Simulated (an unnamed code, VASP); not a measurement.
Si2Mo in VASP and in the unnamed code

INCAR

```
SYSTEM = Si2Mo
PREC = Accurate
ENCUT = 600
EDIFF = 1E-6
ISMEAR = 0
SIGMA = 0.01
LREAL = .False.
LASPH = .True.
NELM = 100
ALGO = Normal
ISIF = 3
LWAVE = .False.
LCHARG = .False.
GGA = CA
IBRION = 2
NSW = 100
EDIFFG = -0.005
```

File KPOINTS:

```
regular mesh
0
Gamma
  9 9 6
  0 0 0
```

The input POSCAR:

```
Si2Mo
1.0
    4.5505415691      0.0000000000      0.0000000000
   -2.2752707846      3.9408845998      0.0000000000
    0.0000000000      0.0000000000      6.5313770043
Si Mo
6 3
Direct
    0.1642264869      0.8357735131      0.8333333333
    0.3284529739      0.1642264869      0.1666666667
    0.8357735131      0.6715470261      0.5000000000
    0.8357735131      0.1642264869      0.8333333333
    0.6715470261      0.8357735131      0.1666666667
    0.1642264869      0.3284529739      0.5000000000
    0.5000000000      0.0000000000      0.5000000000
    0.0000000000      0.5000000000      0.1666666667
    0.5000000000      0.5000000000      0.8333333333
```

Input for the unnamed code:

```yaml
crystal:
  lattice:
    - [4.5505415691, 0.0, 0.0]
    - [-2.2752707846, 3.9408845998, 0.0]
    - [0.0, 0.0, 6.5313770043]
  atoms:
    - { symbol: Si, position: [0.1642264869, 0.8357735131, 0.8333333333] }
    - { symbol: Si, position: [0.3284529739, 0.1642264869, 0.1666666667] }
    - { symbol: Si, position: [0.8357735131, 0.6715470261, 0.5] }
    - { symbol: Si, position: [0.8357735131, 0.1642264869, 0.8333333333] }
    - { symbol: Si, position: [0.6715470261, 0.8357735131, 0.1666666667] }
    - { symbol: Si, position: [0.1642264869, 0.3284529739, 0.5] }
    - { symbol: Mo, position: [0.5, 0.0, 0.5] }
    - { symbol: Mo, position: [0.0, 0.5, 0.1666666667] }
    - { symbol: Mo, position: [0.5, 0.5, 0.8333333333] }
basis:
  ecutwfc: 420
kpoints:
  mp_grid: { grid: [9, 9, 6] }
hamiltonian:
  xc: lda
scf:
  occupations: { method: gaussian, width: 0.01 }
output:
  forces: true
  stress: true
  eigenvalues: true
relax:
  adjacent_minimum: "off"
  f_tol: 0.005
  max_steps: 80
  cell: { stress_tol: 0.05 }
```

Alike in both runs: task relaxation of cell and atoms; functional LDA; k mesh 9 × 9 × 6; occupations gaussian, width 0.01 eV; no spin polarisation.

|  | VASP | unnamed code |
| --- | --- | --- |
| version | VASP 6.6.1 | unnamed code |
| potentials or method | VASP PAW LDA potentials, release 64 (Si, Mo_sv) | scalar-relativistic, plane waves, PAW |
| plane-wave cutoff (eV) | 600 | 420 |
| valence electrons in the cell | 66 | 66 |

The unnamed code gave:

```
gap on the k mesh at the Fermi level, each at its own relaxed structure (eV)  : 0.15
relaxed volume (Å³/atom)                                                      : 13.01
relaxed length of the cell vector where the two differ most in proportion (Å) : 6.531
```

Q: What did VASP give for the same quantities?

A: gap on the k mesh at the Fermi level, each at its own relaxed structure (eV): 0.15; relaxed volume (Å³/atom): 13.05; relaxed length of the cell vector where the two differ most in proportion (Å): 6.538.

LDA's correlation is that of Perdew and Zunger in VASP and of Perdew and Wang (1992) in the unnamed code.

Time and hardware:

- unnamed code: 29 s of wall time on 2 threads of an Arm Neoverse V2, started by `dft run input.yaml --threads 2 --pin off --max-ram 5120MiB --backend cpu --events-out ev --progress --plain --runs-dir out`.

Each time is that of a single run on a host shared with other jobs, which can slow it. The unnamed code's time covers its whole relaxation, of 2 steps. The unnamed code was a development build.
